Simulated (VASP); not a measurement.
Write the native input for VASP 6.6.1 that does the following.

- Task: single point
- Functional: PBE
- Potentials or basis: VASP PAW PBE potentials, release 64 (Pd, W_sv, Se)
- Cutoff: 500 eV
- k mesh: 5 × 5 × 2
- Occupations: gaussian, width 0.2 eV
- Spin: no spin polarisation
- Dipole correction: no
- Further INCAR settings: ALGO = Normal; EDIFF = 1e-06; NBANDS = 35

The structure of Pd2W2Se lies in POSCAR:

```
Pd2W2Se
1.0
    4.4973512232     -0.0000000037      0.0000000000
   -2.2486756084      3.8948204109      0.0000000000
    0.0000000000      0.0000000000      7.3030350179
Pd W Se
2 2 1
Direct
    0.0000000000      0.0000000000      0.6832072269
    0.0000000000      0.0000000000      0.3167927731
    0.3333333333      0.6666666667      0.0000000000
    0.6666666667      0.3333333333      0.0000000000
    0.0000000000      0.0000000000      0.0000000000
```

The cell was generated, and may not be a known phase.

The input as run:

INCAR

```
SYSTEM = Pd2W2Se
PREC = Accurate ; ENCUT = 500
EDIFF = 1E-6 ; ISMEAR = 0
SIGMA = 0.2 ; LREAL = .FALSE.
LASPH = .TRUE. ; NELM = 120
ALGO = Normal ; ISIF = 2
LWAVE = .FALSE. ; LCHARG = .FALSE.
GGA = PE ; NBANDS = 35
GGA_COMPAT = .FALSE.
```

KPOINTS

```
Automatic mesh
0
G
  5 5 2
  0 0 0
```

Potentials or basis: VASP PAW PBE potentials, release 64 (Pd, W_sv, Se).

Run with:

```bash
$ cat potpaw_PBE.64/Pd/POTCAR potpaw_PBE.64/W_sv/POTCAR potpaw_PBE.64/Se/POTCAR > POTCAR
$ mpirun -np 1 vasp_std > vasp.out
```

Results of the run:

```yaml
Pressure: 0.1 GPa
Largest_force: 0.029 eV/Å
Band_gap_on_the_k_mesh: zero (bands 27 and 28 overlap by 0.50 eV)
```

Caveat: the k points lie up to 0.43 Å⁻¹ apart, too coarse for converged energies and pressures of a metal; spin-orbit coupling is left out, which moves the levels of the heavy elements.

Run time: 57 s on 1 thread of Intel Xeon 8481C, on a shared host, peak memory 0.27 GiB.
